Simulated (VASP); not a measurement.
Set up this calculation in VASP 6.6.1, as the native input.

```yaml
Task: single point
Functional: LDA
Potentials_or_basis: VASP PAW PBE potentials, release 64 (Ho)
Cutoff: 600 eV
k_mesh: 6 × 6 × 6
Occupations: fermi-dirac, width 0.1 eV
Spin: collinear spin, ferromagnetic start
Starting_moments: "[4.0] μB"
Dipole_correction: no
Further_INCAR_settings: ALGO = Normal; EDIFF = 1e-06; NBANDS = 20
```

The structure of Ho lies in POSCAR:

```
Ho
1.0
    0.0000000000      2.3971816712      2.3971816712
    2.3971816712      0.0000000000      2.3971816712
    2.3971816712      2.3971816712      0.0000000000
Ho
1
Direct
    0.0000000000      0.0000000000      0.0000000000
```

This isn't the form of Ho at room conditions, which is hcp.

One way to write it, as run:

INCAR

```
SYSTEM = Ho
ALGO = Normal
EDIFF = 1E-6
ENCUT = 600
GGA = CA
GGA_COMPAT = .False.
ISIF = 2
ISMEAR = -1
ISPIN = 2
LASPH = .True.
LCHARG = .False.
LMAXMIX = 6
LORBIT = 11
LREAL = .False.
LWAVE = .False.
MAGMOM = 4
NBANDS = 20
NELM = 200
PREC = Accurate
SIGMA = 0.1
```

KPOINTS

```
k-points
0
Gamma
  6 6 6
  0 0 0
```

Potentials or basis: VASP PAW PBE potentials, release 64 (Ho).

Run with:

```console
$ cat potpaw_PBE.64/Ho/POTCAR > POTCAR
$ mpirun -np 1 vasp_std > vasp.out
```

Results of the run:

The pressure is 0.1 GPa, the net moment is 3.58 μB per cell and the site moments are Ho +3.50 μB. The valence electrons inside the program's atomic spheres are Ho 18.63.

Caveat: the k points lie up to 0.38 Å⁻¹ apart; the magnetic or orbital state may not be the lowest; the PAW data sets were made with another functional, which shifts forces and pressure a little.

It took 50 s on 1 thread of Intel Xeon 8481C, with other jobs on the host, peak memory 0.17 GiB.
